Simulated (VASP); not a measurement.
# WS2 (R3m) in VASP: a series of runs, part 2 of 3

VASP 6.6.1. The steps go on from the part before.

## 3. Single point, PBEsol+D3(BJ)

This run uses another cell than the first one, of 18.79 Å³/atom.

File INCAR:

```
PREC = Accurate
ENCUT = 520
EDIFF = 1E-6
ISMEAR = 0
SIGMA = 0.05
LREAL = F
LASPH = T
NELM = 60
ALGO = Normal
ISIF = 2
LWAVE = F
LCHARG = F
GGA = PS
IVDW = 12
NBANDS = 20
```

File KPOINTS:

```
regular mesh
0
Gamma
  12 12 12
```

File POSCAR:

```
WS2
1.0
    1.5602910595      0.9008344632      6.6839666667
   -1.5602910595      0.9008344632      6.6839666667
    0.0000000000     -1.8016689264      6.6839666667
W S
1 2
Direct
    0.9993605138      0.9993605138      0.9993605138
    0.7554704513      0.7554704513      0.7554704513
    0.5764690349      0.5764690349      0.5764690349
```

Potentials or basis: VASP PAW PBE potentials, release 64 (W_sv, S).

Run with:

```console
$ cat potpaw_PBE.64/W_sv/POTCAR potpaw_PBE.64/S/POTCAR > POTCAR
$ mpirun -np 1 vasp_std > vasp.out
```

OUTCAR:

```text
PREC = Accurate
   ENCUT = 520
   EDIFF = 1E-6
   ISMEAR = 0
   LREAL = F
   LASPH = T
   NELM = 60
   ISIF = 2
   GGA = PS
   IVDW = 12
 IVDW          = 12

 ion  position               nearest neighbor table
   1  0.999  0.999  0.999-   2 2.54   2 2.54   2 2.54   3 2.54   3 2.54   3 2.54
   2  0.755  0.755  0.755-   1 2.54   1 2.54   1 2.54
   3  0.576  0.576  0.576-   1 2.54   1 2.54   1 2.54

  LATTYP: Found a trigonal (rhomboedric) cell.
 ALAT       =     6.9225299799
 COS(alpha) =     0.8983958270

  Lattice vectors:

 A1 = (   1.5602910595,   0.9008344632,   6.6839666667)
 A2 = (  -1.5602910595,   0.9008344632,   6.6839666667)
 A3 = (   0.0000000000,  -1.8016689264,   6.6839666667)

Analysis of symmetry for initial positions (statically):
=====================================================================
 Subroutine PRICEL returns:
 Original cell was already a primitive cell.

 Routine SETGRP: Setting up the symmetry group for a
 trigonal (rhombohedral) supercell.

 Subroutine GETGRP returns: Found  6 space group operations
 (whereof  6 operations were pure point group operations)
 out of a pool of 12 trial point group operations.

The static configuration has the point symmetry C_3v.

Analysis of symmetry for dynamics (positions and initial velocities):
=====================================================================
 Subroutine PRICEL returns:
 Original cell was already a primitive cell.

 Routine SETGRP: Setting up the symmetry group for a
 trigonal (rhombohedral) supercell.

 Subroutine GETGRP returns: Found  6 space group operations
 (whereof  6 operations were pure point group operations)
 out of a pool of 12 trial point group operations.

The dynamic configuration has the point symmetry C_3v.

 Subroutine INISYM returns: Found  6 space group operations
 (whereof  6 operations are pure point group operations),
 and found     1 'primitive' translations

----------------------------------------------------------------------------------------

                                     Primitive cell

  volume of cell :      56.3685

  direct lattice vectors                    reciprocal lattice vectors
     1.560291059  0.900834463  6.683966667     0.320453031  0.185013644  0.049870586
    -1.560291059  0.900834463  6.683966667    -0.320453031  0.185013644  0.049870586
     0.000000000 -1.801668926  6.683966667     0.000000000 -0.370027288  0.049870586

  length of vectors
     6.922529980  6.922529980  6.922529980     0.373372829  0.373372829  0.373372829

  position of ions in fractional coordinates (direct lattice)
     0.999360514  0.999360514  0.999360514
     0.755470451  0.755470451  0.755470451
     0.576469035  0.576469035  0.576469035

  ion indices of the primitive-cell ions
   primitive index   ion index
                 1           1
                 2           2
                 3           3

----------------------------------------------------------------------------------------

 KPOINTS: regular mesh

Automatic generation of k-mesh.
 Grid dimensions read from file:
 generate k-points for:   12   12   12

 Generating k-lattice:

  Cartesian coordinates                     Fractional coordinates (reciprocal lattice)
     0.026704419  0.015417804  0.004155882     0.083333333  0.000000000  0.000000000
    -0.026704419  0.015417804  0.004155882     0.000000000  0.083333333  0.000000000
     0.000000000 -0.030835607  0.004155882     0.000000000  0.000000000  0.083333333

  Length of vectors
     0.031114402  0.031114402  0.031114402

  Shift w.r.t. Gamma in fractional coordinates (k-lattice)
     0.000000000  0.000000000  0.000000000

 Subroutine IBZKPT returns following result:
 ===========================================

 Found    189 irreducible k-points:

 Following reciprocal coordinates:
            Coordinates               Weight
  0.000000  0.000000  0.000000      1.000000
  0.083333  0.000000 -0.000000      6.000000
  0.166667  0.000000  0.000000      6.000000
  0.250000  0.000000 -0.000000      6.000000
  0.333333  0.000000 -0.000000      6.000000
  0.416667  0.000000 -0.000000      6.000000
[... 16 lines left out ...]
  0.500000  0.166667  0.000000     12.000000
 -0.416667  0.166667  0.000000     12.000000
 [... further k-points ...]
   k-points           NKPTS =    189   k-points in BZ     NKDIM =    189   number of bands    NBANDS=     20
   number of dos      NEDOS =    301   number of ions     NIONS =      3
   total plane-waves  NPLWV = 157464
   dimension x,y,z NGX =    54 NGY =   54 NGZ =   54
   dimension x,y,z NGXF=   108 NGYF=  108 NGZF=  108
   ions per type =               1   2
   NGX,Y,Z   is equivalent  to a cutoff of  12.97, 12.97, 12.97 a.u.
   NGXF,Y,Z  is equivalent  to a cutoff of  25.94, 25.94, 25.94 a.u.
 SYSTEM =  unknown system
   PREC   = accura    normal or accurate (medium, high low for compatibility)
   ISTART =      0    job   : 0-new  1-cont  2-samecut
   ICHARG =      2    charge: 1-file 2-atom 10-const
   ISPIN  =      1    spin polarized calculation?
   LNONCOLLINEAR =      F non collinear calculations
   LSORBIT =      F    spin-orbit coupling
   LASPH  =      T    aspherical Exc in radial PAW
   ENCUT  =  520.0 eV  38.22 Ry    6.18 a.u.  12.87 12.87 12.87*2*pi/ulx,y,z
   NELM   =     60;   NELMIN=  2; NELMDL= -5     # of ELM steps
   EDIFF  = 0.1E-05   stopping-criterion for ELM
   LREAL  =      F    real-space projection
   EDIFFG = 0.1E-04   stopping-criterion for IOM
   NSW    =      0    number of steps for IOM
   IBRION =     -1    ionic relax: 0-MD 1-quasi-New 2-CG
   NFREE  =      0    steps in history (QN), initial steepest desc. (CG)
   ISIF   =      2    stress and relaxation
   ISYM   =      2    0-nonsym 1-usesym 2-fastsym
   POTIM  = 0.5000    time-step for ionic-motion
   TEBEG  =    0.0;   TEEND  =   0.0 temperature during run
   PSTRESS=    0.0 pullay stress
   NELECT =      26.0000    total number of electrons
   NUPDOWN=      -1.0000    fix difference up-down
   EMIN   =  10.00;   EMAX   =-10.00  energy-range for DOS
   EFERMI =   0.00;   METHOD = LEGACY
   ISMEAR =     0;   SIGMA  =   0.05  broadening in eV -4-tet -1-fermi 0-gaus
   EFERMI_NEDOS =   21; number of points for ismear=-14 and -15
   IALGO  =     38    algorithm
   IMIX   =      4    mixing-type and parameters
     AMIX     =   0.40;   BMIX     =  1.00
     AMIX_MAG =   1.60;   BMIX_MAG =  1.00
  volume/ion in A,a.u.               =      18.79       126.80
  Fermi-wavevector in a.u.,A,eV,Ry     =   1.264893  2.390302 21.768711  1.599955
  Thomas-Fermi vector in A             =   2.398175
   LORBIT       =      0    0 simple, 1 ext, 2 COOP (PROOUT), +10 PAW based schemes
   GGA     = PS    functional components
   LHFCALC =     F    Hartree Fock is set to
   AEXX    =    0.0000 exact exchange contribution
   IVDW    =    12    specifies the selected vdW correction
   LEPSILON=     F    determine dielectric tensor
   LRPA    =     F    only Hartree local field effects (RPA)
 non-spin polarized calculation
 Gauss-broadening in eV      SIGMA  =   0.05
  energy-cutoff  :      520.00
  volume of cell :       56.37
 maximum number of plane-waves:      1535
 NGX is ok and might be reduce to    54

 number of electron      26.0000001 magnetization

 Free energy of the ion-electron system (eV)
  ---------------------------------------------------
  ext. energy  EPLUGINS =         0.00000000
  ---------------------------------------------------
  free energy    TOTEN  =       -24.47299540 eV

  energy without entropy =      -24.47299540  energy(sigma->0) =      -24.47299540

 E-fermi :   6.5661     XC(G=0): -10.9345

 val. band max:        6.1033175248   @ k =  -0.1667   0.5000   0.1667
 cond. band min:       6.9421511370   @ k =  -0.1667   0.1667   0.0000
 fundamental gap:      0.8388336122
 Fermi energy:         6.5660830153

 k-point     1 :       0.0000    0.0000    0.0000
  band No.  band energies     occupation
      1     -68.0542      2.00000
      2     -32.2630      2.00000
      3     -31.9959      2.00000
      4     -31.9959      2.00000
      5      -8.2904      2.00000
      6      -6.9793      2.00000
[... 12 lines left out ...]
     19      14.7335      0.00000
[... 513 lines left out ...]
      4     -32.1427      2.00000
      5      -5.7945      2.00000
      6      -5.7422      2.00000
[... 12 lines left out ...]
     19      13.9555      0.00000
     20      15.0326      0.00000

 [... further k-points ...]

------------------------ aborting loop because EDIFF is reached ----------------------------------------

 Edisp (eV)   -1.08593

 E8    (eV) :    -0.7031

  FORCE on cell =-STRESS in cart. coord.  units (eV):
  Direction    XX          YY          ZZ          XY          YZ          ZX
  --------------------------------------------------------------------------------------
  -------------------------------------------------------------------------------------
  Total      -3.81985    -3.81985   -13.04523     0.00000     0.00000     0.00000
  in kB    -108.57275  -108.57275  -370.78849     0.00000     0.00000     0.00000
  external pressure =     -195.98 kB  Pullay stress =        0.00 kB

 VOLUME and BASIS-vectors are now :
 -----------------------------------------------------------------------------
  energy-cutoff  :      520.00
  volume of cell :       56.37
      direct lattice vectors                 reciprocal lattice vectors
     1.560291059  0.900834463  6.683966667     0.320453031  0.185013644  0.049870586
    -1.560291059  0.900834463  6.683966667    -0.320453031  0.185013644  0.049870586
     0.000000000 -1.801668926  6.683966667     0.000000000 -0.370027288  0.049870586

 POSITION                                       TOTAL-FORCE (eV/Angst)
 -----------------------------------------------------------------------------------
      0.00000      0.00000     20.03908         0.000000     -0.000000     -0.004509
      0.00000      0.00000     15.14862         0.000000     -0.000000     -3.285691
      0.00000      0.00000     11.55930         0.000000      0.000000      3.290201
 -----------------------------------------------------------------------------------
    total drift:                                0.000000      0.000000      0.000203

  FREE ENERGIE OF THE ION-ELECTRON SYSTEM (eV)
  ---------------------------------------------------
  free  energy   TOTEN  =       -25.5589241049 eV

  energy  without entropy=      -25.5589241049  energy(sigma->0) =      -25.55892410
```

OSZICAR:

```text
N       E                     dE             d eps       ncg     rms          rms(c)
DAV:   1     0.191621300165E+03    0.19162E+03   -0.12868E+04  7560   0.128E+03
DAV:   2    -0.157432841576E+02   -0.20736E+03   -0.20069E+03  8976   0.337E+02
DAV:   3    -0.258120104771E+02   -0.10069E+02   -0.99510E+01  9468   0.689E+01
DAV:   4    -0.259631454251E+02   -0.15113E+00   -0.15101E+00  9116   0.912E+00
DAV:   5    -0.259657176467E+02   -0.25722E-02   -0.25721E-02  9460   0.126E+00    0.217E+01
DAV:   6    -0.249239884094E+02    0.10417E+01   -0.98952E+00  8428   0.183E+01    0.891E+00
DAV:   7    -0.246221508620E+02    0.30184E+00   -0.41589E+00  8072   0.988E+00    0.525E+00
DAV:   8    -0.244740237538E+02    0.14813E+00   -0.67721E-01  8568   0.490E+00    0.124E+00
DAV:   9    -0.244738990850E+02    0.12467E-03   -0.26564E-02  9188   0.989E-01    0.607E-01
DAV:  10    -0.244730781133E+02    0.82097E-03   -0.70498E-03  8556   0.638E-01    0.800E-02
DAV:  11    -0.244730038743E+02    0.74239E-04   -0.96767E-04  8652   0.222E-01    0.100E-01
DAV:  12    -0.244729874486E+02    0.16426E-04   -0.11416E-04  8780   0.662E-02    0.242E-02
DAV:  13    -0.244729953295E+02   -0.78809E-05   -0.92208E-06  8368   0.222E-02    0.681E-03
DAV:  14    -0.244729954001E+02   -0.70613E-07   -0.13837E-06  5984   0.713E-03
   1 F= -.25558924E+02 E0= -.25558924E+02  d E =-.264592E-28
```

stdout:

```text
POSCAR found type information on POSCAR W S
 POSCAR found :  2 types and       3 ions
 scaLAPACK will be used
 -----------------------------------------------------------------------------
|                                                                             |
|                                                                             |
|     You enforced a specific xc type in the INCAR file but a different       |
|     I HOPE YOU KNOW WHAT YOU ARE DOING!                                     |
|                                                                             |
 -----------------------------------------------------------------------------

 LDA part: xc-table for (Slater+PW92), standard interpolation
 POSCAR, INCAR and KPOINTS ok, starting setup
 FFT: planning ... GRIDC
 FFT: planning ... GRID_SOFT
 FFT: planning ... GRID
 WAVECAR not read
 entering main loop
```

Wall time 17 min (1 thread of Intel Xeon Platinum 8259CL at 2.50GHz (Skylake/Cascade Lake), shared host); peak memory 0.48 GiB.

What came out:

| Item | Value |
| --- | --- |
| Free energy | -25.5589 eV |
| Pressure | -19.6 GPa |
| Largest force | 3.290 eV/Å |
| Band gap on the k mesh | 0.84 eV (least direct gap 1.53 eV) |
| Dispersion energy per atom | -0.362 eV |

Forces in eV/Å, atoms in the order of the input:
```
W    0.000  0.000 -0.005
S    0.000  0.000 -3.286
S    0.000  0.000  3.290
```

Levels at points of the mesh, in eV from the valence-band top:
```csv
k point,band 10,band 11,band 12,band 13,band 14,band 15,band 16,band 17
"(0.00, 0.00, 0.00)",-1.62,-1.47,-0.58,-0.58,2.63,2.63,2.87,2.87
"(0.50, 0.00, 0.00)",-2.48,-2.43,-1.22,-0.46,2.57,3.27,3.68,3.79
"(0.50, 0.50, 0.00)",-2.92,-2.40,-1.01,-0.67,2.81,3.25,3.40,4.03
"(0.50, 0.50, 0.50)",-1.71,-0.55,-0.55,-0.36,2.52,2.52,2.95,2.95
```

Caveat: the stress differs along the axes, from -37 to -11 GPa; the PAW data sets were made with another functional, which shifts forces and pressure a little; spin-orbit coupling is left out, which moves the levels of the heavy elements. A k mesh can miss the band edges.

## 4. Single point, PBEsol+D3(BJ)

This run uses another cell than the first one, of 19.36 Å³/atom.

File INCAR:

```
PREC = Accurate
ENCUT = 520
EDIFF = 1E-6
ISMEAR = 0
SIGMA = 0.05
LREAL = False
LASPH = True
NELM = 80
ALGO = Normal
ISIF = 2
LWAVE = False
LCHARG = True
GGA = PS
IVDW = 12
LELF = True
LVHAR = True
NBANDS = 20
```

File KPOINTS:

```
Automatic mesh
0
Gamma
  12 12 12
```

File POSCAR:

```
WS2
1.0
    1.5837000000      0.9143496213      6.6839666667
   -1.5837000000      0.9143496213      6.6839666667
    0.0000000000     -1.8286992426      6.6839666667
W S
1 2
Direct
    0.9993605138      0.9993605138      0.9993605138
    0.7554704513      0.7554704513      0.7554704513
    0.5764690349      0.5764690349      0.5764690349
```

Potentials or basis: VASP PAW PBE potentials, release 64 (W_sv, S).

Run with:

```console
$ cat potpaw_PBE.64/W_sv/POTCAR potpaw_PBE.64/S/POTCAR > POTCAR
$ mpirun -np 1 vasp_std > vasp.out
```

OUTCAR:

```text
PREC = Accurate
   ENCUT = 520
   EDIFF = 1E-6
   ISMEAR = 0
   LREAL = False
   LASPH = True
   NELM = 80
   ISIF = 2
   GGA = PS
   IVDW = 12
 IVDW          = 12

 ion  position               nearest neighbor table
   1  0.999  0.999  0.999-   2 2.56   2 2.56   2 2.56   3 2.56   3 2.56   3 2.56
   2  0.755  0.755  0.755-   1 2.56   1 2.56   1 2.56
   3  0.576  0.576  0.576-   1 2.56   1 2.56   1 2.56

  LATTYP: Found a trigonal (rhomboedric) cell.
 ALAT       =     6.9296140817
 COS(alpha) =     0.8955381456

  Lattice vectors:

[... 744 lines left out ...]
 Edisp (eV)   -1.05348

 E8    (eV) :    -0.6821

  FORCE on cell =-STRESS in cart. coord.  units (eV):
  Direction    XX          YY          ZZ          XY          YZ          ZX
  --------------------------------------------------------------------------------------
  -------------------------------------------------------------------------------------
  Total      -5.31351    -5.31351   -13.56572     0.00000     0.00000     0.00000
  in kB    -146.59561  -146.59561  -374.26800     0.00000     0.00000     0.00000
  external pressure =     -222.49 kB  Pullay stress =        0.00 kB

 VOLUME and BASIS-vectors are now :
 -----------------------------------------------------------------------------
  energy-cutoff  :      520.00
  volume of cell :       58.07
      direct lattice vectors                 reciprocal lattice vectors
     1.583700000  0.914349621  6.683966667     0.315716360  0.182278926  0.049870586
    -1.583700000  0.914349621  6.683966667    -0.315716360  0.182278926  0.049870586
     0.000000000 -1.828699243  6.683966667     0.000000000 -0.364557851  0.049870586

 POSITION                                       TOTAL-FORCE (eV/Angst)
 -----------------------------------------------------------------------------------
      0.00000      0.00000     20.03908         0.000000      0.000000     -0.004011
      0.00000      0.00000     15.14862         0.000000      0.000000     -3.427944
      0.00000      0.00000     11.55930         0.000000      0.000000      3.431954
 -----------------------------------------------------------------------------------
    total drift:                                0.000000      0.000000      0.000152

  FREE ENERGIE OF THE ION-ELECTRON SYSTEM (eV)
  ---------------------------------------------------
  free  energy   TOTEN  =       -25.4233220442 eV

  energy  without entropy=      -25.4233220442  energy(sigma->0) =      -25.42332204
```

OSZICAR:

```text
N       E                     dE             d eps       ncg     rms          rms(c)
DAV:   1     0.192679179005E+03    0.19268E+03   -0.12858E+04  7560   0.128E+03
DAV:   2    -0.155355947677E+02   -0.20821E+03   -0.20147E+03  8900   0.335E+02
DAV:   3    -0.258011617657E+02   -0.10266E+02   -0.10131E+02  9432   0.692E+01
DAV:   4    -0.259580883099E+02   -0.15693E+00   -0.15680E+00  9148   0.925E+00
DAV:   5    -0.259607693372E+02   -0.26810E-02   -0.26809E-02  9472   0.128E+00    0.205E+01
DAV:   6    -0.248681784053E+02    0.10926E+01   -0.11100E+01  8396   0.190E+01    0.853E+00
DAV:   7    -0.245058626930E+02    0.36232E+00   -0.42917E+00  8072   0.100E+01    0.504E+00
DAV:   8    -0.243711156638E+02    0.13475E+00   -0.62408E-01  8572   0.472E+00    0.116E+00
DAV:   9    -0.243706807604E+02    0.43490E-03   -0.23056E-02  9204   0.922E-01    0.570E-01
DAV:  10    -0.243699383534E+02    0.74241E-03   -0.64655E-03  8564   0.613E-01    0.812E-02
DAV:  11    -0.243698516751E+02    0.86678E-04   -0.98016E-04  8656   0.222E-01    0.884E-02
DAV:  12    -0.243698376676E+02    0.14008E-04   -0.14806E-04  8728   0.737E-02    0.159E-02
DAV:  13    -0.243698442546E+02   -0.65871E-05   -0.15191E-05  8420   0.249E-02    0.415E-03
DAV:  14    -0.243698443778E+02   -0.12319E-06   -0.17805E-06  5956   0.747E-03
   1 F= -.25423322E+02 E0= -.25423322E+02  d E =-.250400E-23
```

Run time: 18 min. Hardware: 1 thread of Intel Xeon Platinum 8259CL at 2.50GHz (Skylake/Cascade Lake), shared host; peak memory 0.49 GiB.

What came out:

```yaml
Free_energy: -25.4233 eV
Pressure: -22.2 GPa
Largest_force: 3.432 eV/Å
Band_gap_on_the_k_mesh: 0.87 eV (least direct gap 1.59 eV)
Dispersion_energy_per_atom: -0.351 eV
```

Forces in eV/Å, atoms in the order of the input:
```
W    0.000  0.000 -0.004
S    0.000  0.000 -3.428
S    0.000  0.000  3.432
```

Stress tensor (GPa, compression positive):
```
-14.66   0.00   0.00
  0.00 -14.66   0.00
  0.00   0.00 -37.43
```

Levels at points of the mesh, in eV from the valence-band top:
| k point | band 11 | band 12 | band 13 | band 14 | band 15 | band 16 |
| --- | --- | --- | --- | --- | --- | --- |
| (0.00, 0.00, 0.00) | -1.32 | -0.70 | -0.70 | 2.49 | 2.49 | 2.70 |
| (0.50, 0.00, 0.00) | -2.35 | -1.17 | -0.56 | 2.54 | 3.03 | 3.54 |
| (0.50, 0.50, 0.00) | -2.42 | -0.98 | -0.77 | 2.75 | 3.01 | 3.31 |
| (0.50, 0.50, 0.50) | -0.67 | -0.67 | -0.28 | 2.38 | 2.38 | 2.79 |

Caveat: the stress differs along the axes, from -37 to -15 GPa; the PAW data sets were made with another functional, which shifts forces and pressure a little; spin-orbit coupling is left out, which moves the levels of the heavy elements.

[end of part 2 of 3]
